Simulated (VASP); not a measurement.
# AlAu (R3m) in VASP: a series of runs

The runs below take AlAu through electric field gradients, with r2SCAN+D3(BJ), r2SCAN.

Program: VASP 6.6.1. These are calculated values, not measurements. Logs are shortened: lines on timing, memory, paths and dates and some standing lists are left out, and cuts for length are marked.

## Step 1: The cell of the first run

It takes space group R3m (No. 160, trigonal). The conventional cell has a = 4.559 Å, b = 4.559 Å, c = 5.584 Å, α = 90.00°, β = 90.00°, γ = 120.00°. Within 2.4 Å of Al (site symmetry 3m) lie 1 Au at 1.79 Å. Au (site symmetry 3m) has 1 Al at 1.79 Å within 2.4 Å.

## Step 2: Electric field gradients, r2SCAN+D3(BJ)

POSCAR reads:

```
AlAu
1.0
    3.2239420000      0.0000000000      0.0000000000
    0.0000000000      3.2239420000      0.0000000000
    0.0000000000      0.0000000000      3.2239420000
Al Au
1 1
Direct
   -0.0900000000     -0.0900000000     -0.0900000000
    0.5900000000      0.5900000000      0.5900000000
```

INCAR.step1 reads:

```
ALGO = Normal
EDIFF = 1E-4
ENCUT = 520
GGA = PE
ISMEAR = -1
LASPH = True
LCHARG = False
LREAL = False
LWAVE = True
NBANDS = 14
NELM = 100
PREC = Accurate
SIGMA = 0.05
```

INCAR.step2 reads:

```
ALGO = Normal
EDIFF = 1E-8
ENCUT = 520
ISIF = 2
ISMEAR = -1
ISTART = 1
IVDW = 12
LASPH = True
LCHARG = False
LEFG = True
LMIXTAU = True
LREAL = False
LWAVE = False
METAGGA = R2SCAN
NBANDS = 14
NELM = 100
PREC = Accurate
SIGMA = 0.05
VDW_A1 = 0.49484001
VDW_A2 = 5.73083694
VDW_S6 = 1.0
VDW_S8 = 0.78981345
```

KPOINTS reads:

```
k-points
0
Gamma
  9 9 9
```

Potentials or basis: VASP PAW PBE potentials, release 64 (Al, Au).

Started as:

```console
> cat potpaw_PBE.64/Al/POTCAR potpaw_PBE.64/Au/POTCAR > POTCAR
> cp INCAR.step1 INCAR
> mpirun -np 1 vasp_std > vasp.out
> cp INCAR.step2 INCAR
> mpirun -np 1 vasp_std > vasp.out
```

OUTCAR:

```text
EDIFF = 1E-8
   ENCUT = 520
   ISIF = 2
   ISMEAR = -1
   ISTART = 1
   IVDW = 12
   LASPH = True
   LREAL = False
   METAGGA = R2SCAN
   NELM = 100
   PREC = Accurate
 IVDW          = 12

 ion  position               nearest neighbor table
   1  0.910  0.910  0.910-   2 1.79   2 2.63   2 2.63   2 2.63   2 3.27   2 3.27   2 3.27
   2  0.590  0.590  0.590-   1 1.79   1 2.63   1 2.63   1 2.63   1 3.27   1 3.27   1 3.27

  LATTYP: Found a simple cubic cell.
 ALAT       =     3.2239420000

  Lattice vectors:

 A1 = (   3.2239420000,   0.0000000000,   0.0000000000)
 A2 = (   0.0000000000,   3.2239420000,   0.0000000000)
 A3 = (   0.0000000000,   0.0000000000,   3.2239420000)

Analysis of symmetry for initial positions (statically):
=====================================================================
 Subroutine PRICEL returns:
 Original cell was already a primitive cell.

 Routine SETGRP: Setting up the symmetry group for a
 simple cubic supercell.

 Subroutine GETGRP returns: Found  6 space group operations
 (whereof  6 operations were pure point group operations)
 out of a pool of 48 trial point group operations.

The static configuration has the point symmetry C_3v.

Analysis of symmetry for dynamics (positions and initial velocities):
=====================================================================
 Subroutine PRICEL returns:
 Original cell was already a primitive cell.

 Routine SETGRP: Setting up the symmetry group for a
 simple cubic supercell.

 Subroutine GETGRP returns: Found  6 space group operations
 (whereof  6 operations were pure point group operations)
 out of a pool of 48 trial point group operations.

The dynamic configuration has the point symmetry C_3v.

 Subroutine INISYM returns: Found  6 space group operations
 (whereof  6 operations are pure point group operations),
 and found     1 'primitive' translations

----------------------------------------------------------------------------------------

                                     Primitive cell

  volume of cell :      33.5090

  direct lattice vectors                    reciprocal lattice vectors
     3.223942000  0.000000000  0.000000000     0.310179277  0.000000000  0.000000000
     0.000000000  3.223942000  0.000000000     0.000000000  0.310179277  0.000000000
     0.000000000  0.000000000  3.223942000     0.000000000  0.000000000  0.310179277

  length of vectors
     3.223942000  3.223942000  3.223942000     0.310179277  0.310179277  0.310179277

  position of ions in fractional coordinates (direct lattice)
     0.910000000  0.910000000  0.910000000
     0.590000000  0.590000000  0.590000000

  ion indices of the primitive-cell ions
   primitive index   ion index
                 1           1
                 2           2

----------------------------------------------------------------------------------------

 KPOINTS: k-points

Automatic generation of k-mesh.
 Grid dimensions read from file:
 generate k-points for:    9    9    9

 Generating k-lattice:

  Cartesian coordinates                     Fractional coordinates (reciprocal lattice)
     0.034464364  0.000000000  0.000000000     0.111111111  0.000000000  0.000000000
     0.000000000  0.034464364  0.000000000     0.000000000  0.111111111  0.000000000
     0.000000000  0.000000000  0.034464364     0.000000000  0.000000000  0.111111111

  Length of vectors
     0.034464364  0.034464364  0.034464364

  Shift w.r.t. Gamma in fractional coordinates (k-lattice)
     0.000000000  0.000000000  0.000000000

 Subroutine IBZKPT returns following result:
 ===========================================

 Found     85 irreducible k-points:

 Following reciprocal coordinates:
            Coordinates               Weight
  0.000000  0.000000  0.000000      1.000000
  0.111111  0.000000  0.000000      6.000000
  0.222222  0.000000  0.000000      6.000000
  0.333333  0.000000  0.000000      6.000000
  0.444444  0.000000  0.000000      6.000000
  0.111111  0.111111  0.000000      6.000000
[... 16 lines left out ...]
 -0.333333  0.444444  0.000000     12.000000
  0.444444  0.444444  0.000000      6.000000
 [... further k-points ...]
   k-points           NKPTS =     85   k-points in BZ     NKDIM =     85   number of bands    NBANDS=     14
   number of dos      NEDOS =    301   number of ions     NIONS =      2
   total plane-waves  NPLWV =  13824
   dimension x,y,z NGX =    24 NGY =   24 NGZ =   24
   dimension x,y,z NGXF=    48 NGYF=   48 NGZF=   48
   ions per type =               1   1
   NGX,Y,Z   is equivalent  to a cutoff of  12.38, 12.38, 12.38 a.u.
   NGXF,Y,Z  is equivalent  to a cutoff of  24.75, 24.75, 24.75 a.u.
 SYSTEM =  unknown system
   PREC   = accura    normal or accurate (medium, high low for compatibility)
   ISTART =      1    job   : 0-new  1-cont  2-samecut
   ICHARG =      0    charge: 1-file 2-atom 10-const
   ISPIN  =      1    spin polarized calculation?
   LNONCOLLINEAR =      F non collinear calculations
   LSORBIT =      F    spin-orbit coupling
   LASPH  =      T    aspherical Exc in radial PAW
   ENCUT  =  520.0 eV  38.22 Ry    6.18 a.u.   5.99  5.99  5.99*2*pi/ulx,y,z
   NELM   =    100;   NELMIN=  2; NELMDL=  0     # of ELM steps
   EDIFF  = 0.1E-07   stopping-criterion for ELM
   LREAL  =      F    real-space projection
   EDIFFG = 0.1E-06   stopping-criterion for IOM
   NSW    =      0    number of steps for IOM
   IBRION =     -1    ionic relax: 0-MD 1-quasi-New 2-CG
   NFREE  =      0    steps in history (QN), initial steepest desc. (CG)
   ISIF   =      2    stress and relaxation
   ISYM   =      2    0-nonsym 1-usesym 2-fastsym
   POTIM  = 0.5000    time-step for ionic-motion
   TEBEG  =    0.0;   TEEND  =   0.0 temperature during run
   PSTRESS=    0.0 pullay stress
   NELECT =      14.0000    total number of electrons
   NUPDOWN=      -1.0000    fix difference up-down
   EMIN   =  10.00;   EMAX   =-10.00  energy-range for DOS
   EFERMI =   0.00;   METHOD = LEGACY
   ISMEAR =    -1;   SIGMA  =   0.05  broadening in eV -4-tet -1-fermi 0-gaus
   EFERMI_NEDOS =   21; number of points for ismear=-14 and -15
   IALGO  =     38    algorithm
   IMIX   =      4    mixing-type and parameters
     AMIX     =   0.40;   BMIX     =  1.00
     AMIX_MAG =   1.60;   BMIX_MAG =  1.00
  volume/ion in A,a.u.               =      16.75       113.06
  Fermi-wavevector in a.u.,A,eV,Ry     =   1.223856  2.312752 20.379123  1.497823
  Thomas-Fermi vector in A             =   2.358952
   LORBIT       =      0    0 simple, 1 ext, 2 COOP (PROOUT), +10 PAW based schemes
   METAGGA = R2SCAN    functional components
   LHFCALC =     F    Hartree Fock is set to
   AEXX    =    0.0000 exact exchange contribution
   IVDW    =    12    specifies the selected vdW correction
   LEPSILON=     F    determine dielectric tensor
   LRPA    =     F    only Hartree local field effects (RPA)
 non-spin polarized calculation
  energy-cutoff  :      520.00
  volume of cell :       33.51
 maximum number of plane-waves:       925
   NGX = 11   NGY = 11   NGZ = 11

 number of electron      14.0000000 magnetization

 Free energy of the ion-electron system (eV)
  ---------------------------------------------------
  ext. energy  EPLUGINS =         0.00000000
  ---------------------------------------------------
  free energy    TOTEN  =       -53.24864828 eV

  energy without entropy =      -53.24307466  energy(sigma->0) =      -53.24586147

 E-fermi :   9.5416     XC(G=0): -12.0855

 val. band max:        9.5195951588   @ k =   0.2222   0.1111   0.0000
 cond. band min:       9.5566115862   @ k =  -0.2222   0.2222   0.1111
 fundamental gap:      0.0370164275
 Fermi energy:         9.5415673035

 k-point     1 :       0.0000    0.0000    0.0000
  band No.  band energies     occupation
      1      -2.3924      2.00000
      2       1.0276      2.00000
      3       1.0276      2.00000
      4       2.3812      2.00000
      5       3.6634      2.00000
      6       3.6634      2.00000
      7      13.2074      0.00000
      8      13.2074      0.00000
      9      14.3556      0.00000
     10      16.1164      0.00000
     11      17.5141      0.00000
     12      17.5141      0.00000
     13      24.6722      0.00000
     14      24.6722      0.00000
[... 377 lines left out ...]
      1       0.5012      2.00000
      2       1.0871      2.00000
      3       2.4078      2.00000
      4       2.6319      2.00000
      5       3.9764      2.00000
      6       5.2181      2.00000
      7       6.4779      2.00000
      8       8.5198      2.00000
      9      10.8642      0.00000
     10      18.1334      0.00000
     11      19.6329      0.00000
     12      20.8885      0.00000
     13      22.3340      0.00000
     14      23.0823      0.00000

 [... further k-points ...]

------------------------ aborting loop because EDIFF is reached ----------------------------------------

 Edisp (eV)   -0.46032

 E8    (eV) :    -0.1637

  FORCE on cell =-STRESS in cart. coord.  units (eV):
  Direction    XX          YY          ZZ          XY          YZ          ZX
  --------------------------------------------------------------------------------------
  -------------------------------------------------------------------------------------
  Total      12.10405    12.10405    12.10405    11.94073    11.94073    11.94073
  in kB     578.73500   578.73500   578.73500   570.92598   570.92598   570.92598
  external pressure =      578.74 kB  Pullay stress =        0.00 kB

 VOLUME and BASIS-vectors are now :
 -----------------------------------------------------------------------------
  energy-cutoff  :      520.00
  volume of cell :       33.51
      direct lattice vectors                 reciprocal lattice vectors
     3.223942000  0.000000000  0.000000000     0.310179277  0.000000000  0.000000000
     0.000000000  3.223942000  0.000000000     0.000000000  0.310179277  0.000000000
     0.000000000  0.000000000  3.223942000     0.000000000  0.000000000  0.310179277

 POSITION                                       TOTAL-FORCE (eV/Angst)
 -----------------------------------------------------------------------------------
      2.93379      2.93379      2.93379        11.210292     11.210292     11.210292
      1.90213      1.90213      1.90213       -11.210292    -11.210292    -11.210292
 -----------------------------------------------------------------------------------
    total drift:                               -0.000104     -0.000104     -0.000104

  FREE ENERGIE OF THE ION-ELECTRON SYSTEM (eV)
  ---------------------------------------------------
  free  energy   TOTEN  =       -53.7089654783 eV

  energy  without entropy=      -53.7033918603  energy(sigma->0) =      -53.70617867

 Electric field gradients (V/A^2)
---------------------------------------------------------------------
 ion       V_xx      V_yy      V_zz      V_xy      V_xz      V_yz
---------------------------------------------------------------------
   1      -0.000    -0.000     0.000   -29.955   -29.955   -29.955
   2       0.000     0.000    -0.000    30.638    30.638    30.638
---------------------------------------------------------------------

 Electric field gradients after diagonalization (V/A^2)
 (convention: |V_zz| > |V_xx| > |V_yy|)
----------------------------------------------------------------------
 ion       V_xx      V_yy      V_zz     asymmetry (V_yy - V_xx)/ V_zz
----------------------------------------------------------------------
   1      29.955    29.955   -59.910       0.000
   2     -30.638   -30.638    61.276       0.000
----------------------------------------------------------------------

           NMR quadrupolar parameters

 Cq : quadrupolar parameter    Cq=e*Q*V_zz/h
 eta: asymmetry parameters     (V_yy - V_xx)/ V_zz
 Q  : nuclear electric quadrupole moment in mb (millibarn)
----------------------------------------------------------------------
 ion       Cq(MHz)       eta       Q (mb)
----------------------------------------------------------------------
   1      -0.145       0.000       1.000
   2       0.148       0.000       1.000
----------------------------------------------------------------------
```

Wall time 46 s (1 thread of Intel Xeon 6975P-C (Granite Rapids), shared host); peak memory 0.18 GiB.

Results:

```
Free energy                : -53.7090 eV
Pressure                   : 57.9 GPa
Largest force              : 19.417 eV/Å
Band gap on the k mesh     : zero (band 7 reaches 13.21 eV, above the bottom of band 8 at 7.95 eV)
Dispersion energy per atom : -0.230 eV
```

Forces in eV/Å, atoms in the order of the input:
```
Al   11.210  11.210  11.210
Au  -11.210 -11.210 -11.210
```

Stress tensor (GPa, compression positive):
```
57.87 57.09 57.09
57.09 57.87 57.09
57.09 57.09 57.87
```

Electric field gradients, principal values (V/Å²):
| atom | least | middle | greatest (by size) |
| --- | --- | --- | --- |
| 1 Al | 29.955 | 29.955 | -59.910 |
| 2 Au | -30.638 | -30.638 | 61.276 |

Caveat: three body term missing; without QUAD_EFG the Cq values of the log hold for a quadrupole moment of 1 mb, not for the nuclei; the PAW data sets were made with another functional, which shifts forces and pressure a little; spin-orbit coupling is left out, which moves the levels of the heavy elements; pairwise dispersion overbinds metals, which lowers pressure and volume.

## Step 3: Electric field gradients, r2SCAN (shortest bond scaled by 0.7)

POSCAR reads:

```
AlAu
1.0
    3.2239420000      0.0000000000      0.0000000000
    0.0000000000      3.2239420000      0.0000000000
    0.0000000000      0.0000000000      3.2239420000
Al Au
1 1
Direct
   -0.0750000000     -0.0750000000     -0.0750000000
    0.5750000000      0.5750000000      0.5750000000
```

INCAR.step1 reads:

```
SYSTEM = AlAu
  ALGO = Normal
  EDIFF = 1E-5
  ENCUT = 440
  GGA = PE
  GGA_COMPAT = .False.
  ISMEAR = -1
  LASPH = .True.
  LCHARG = .False.
  LREAL = .False.
  LWAVE = .True.
  NBANDS = 18
  NELM = 120
  PREC = Accurate
  SIGMA = 0.05
```

INCAR.step2 reads:

```
SYSTEM = AlAu
  ALGO = Normal
  EDIFF = 1E-8
  ENCUT = 440
  GGA_COMPAT = .False.
  ISIF = 2
  ISMEAR = -1
  ISTART = 1
  LASPH = .True.
  LCHARG = .False.
  LEFG = .True.
  LMIXTAU = .True.
  LREAL = .False.
  LWAVE = .False.
  METAGGA = R2SCAN
  NBANDS = 18
  NELM = 120
  PREC = Accurate
  SIGMA = 0.05
```

KPOINTS reads:

```
k-points
0
Gamma
  9 9 9
  0 0 0
```

Potentials or basis: VASP PAW PBE potentials, release 64 (Al, Au_sv_GW).

Started as:

```console
> cat potpaw_PBE.64/Al/POTCAR potpaw_PBE.64/Au_sv_GW/POTCAR > POTCAR
> cp INCAR.step1 INCAR
> mpirun -np 1 vasp_std > vasp.out
> cp INCAR.step2 INCAR
> mpirun -np 1 vasp_std > vasp.out
```

OUTCAR:

```text
SYSTEM = AlAu
   EDIFF = 1E-8
   ENCUT = 440
   ISIF = 2
   ISMEAR = -1
   ISTART = 1
   LASPH = .True.
   LREAL = .False.
   METAGGA = R2SCAN
   NELM = 120
   PREC = Accurate

 ion  position               nearest neighbor table
   1  0.925  0.925  0.925-   2 1.95   2 2.63   2 2.63   2 2.63   2 3.17   2 3.17   2 3.17
   2  0.575  0.575  0.575-   1 1.95   1 2.63   1 2.63   1 2.63   1 3.17   1 3.17   1 3.17

  LATTYP: Found a simple cubic cell.
 ALAT       =     3.2239420000

  Lattice vectors:

 A1 = (   3.2239420000,   0.0000000000,   0.0000000000)
[... 718 lines left out ...]
  free  energy   TOTEN  =       -54.9301693829 eV

  energy  without entropy=      -54.9248451200  energy(sigma->0) =      -54.92750725

 Electric field gradients (V/A^2)
---------------------------------------------------------------------
 ion       V_xx      V_yy      V_zz      V_xy      V_xz      V_yz
---------------------------------------------------------------------
   1       0.000     0.000    -0.000   -23.903   -23.903   -23.903
   2       0.000     0.000     0.000   110.035   110.035   110.035
---------------------------------------------------------------------

 Electric field gradients after diagonalization (V/A^2)
 (convention: |V_zz| > |V_xx| > |V_yy|)
----------------------------------------------------------------------
 ion       V_xx      V_yy      V_zz     asymmetry (V_yy - V_xx)/ V_zz
----------------------------------------------------------------------
   1      23.903    23.903   -47.806       0.000
   2    -110.035  -110.035   220.070       0.000
----------------------------------------------------------------------

           NMR quadrupolar parameters

 Cq : quadrupolar parameter    Cq=e*Q*V_zz/h
 eta: asymmetry parameters     (V_yy - V_xx)/ V_zz
 Q  : nuclear electric quadrupole moment in mb (millibarn)
----------------------------------------------------------------------
 ion       Cq(MHz)       eta       Q (mb)
----------------------------------------------------------------------
   1      -0.116       0.000       1.000
   2       0.532       0.000       1.000
----------------------------------------------------------------------
```

OSZICAR.step1:

```text
N       E                     dE             d eps       ncg     rms          rms(c)
DAV:   1     0.131398178191E+03    0.13140E+03   -0.14295E+04  5640   0.146E+03
DAV:   2    -0.735539952778E+00   -0.13213E+03   -0.12713E+03  4604   0.460E+02
DAV:   3    -0.713235915348E+01   -0.63968E+01   -0.63166E+01  4826   0.941E+01
DAV:   4    -0.733663036080E+01   -0.20427E+00   -0.20416E+00  4792   0.141E+01
DAV:   5    -0.734088650605E+01   -0.42561E-02   -0.42557E-02  4678   0.193E+00    0.125E+01
DAV:   6    -0.468097007546E+01    0.26599E+01   -0.11002E+01  5080   0.712E+01    0.907E+00
DAV:   7    -0.464942184298E+01    0.31548E-01   -0.44126E-01  4780   0.945E+00    0.409E+00
DAV:   8    -0.462858717186E+01    0.20835E-01   -0.39001E-02  5166   0.506E+00    0.348E-01
DAV:   9    -0.462700475469E+01    0.15824E-02   -0.58546E-03  5050   0.143E+00    0.938E-02
DAV:  10    -0.462694573443E+01    0.59020E-04   -0.32557E-04  5032   0.352E-01    0.790E-02
DAV:  11    -0.462692511690E+01    0.20618E-04   -0.59087E-05  3574   0.145E-01    0.151E-02
DAV:  12    -0.462692886618E+01   -0.37493E-05   -0.34495E-05  3132   0.640E-02
   1 F= -.46269289E+01 E0= -.46237525E+01  d E =-.635264E-02
```

Wall time 54 s (1 thread of Intel Xeon 6975P-C (Granite Rapids), shared host); peak memory 0.18 GiB.

Results:

* Free energy: -54.9302 eV
* Pressure: 31.6 GPa
* Largest force: 10.049 eV/Å
* Band gap on the k mesh: zero (band 11 reaches 12.70 eV, above the bottom of band 12 at 7.82 eV)

Forces on the atoms (eV/Å):
```
Al   5.802  5.802  5.802
Au  -5.802 -5.802 -5.802
```

Electric field gradients, principal values (V/Å²):
| atom | least | middle | greatest (by size) |
| --- | --- | --- | --- |
| 1 Al | 23.903 | 23.903 | -47.806 |
| 2 Au | -110.035 | -110.035 | 220.070 |

Caveat: the cell differs from its parent crystal (shortest bond scaled by 0.7); without QUAD_EFG the Cq values of the log hold for a quadrupole moment of 1 mb, not for the nuclei; the PAW data sets were made with another functional, which shifts forces and pressure a little; spin-orbit coupling is left out, which moves the levels of the heavy elements.

(Part 1 of 2 ends here.)
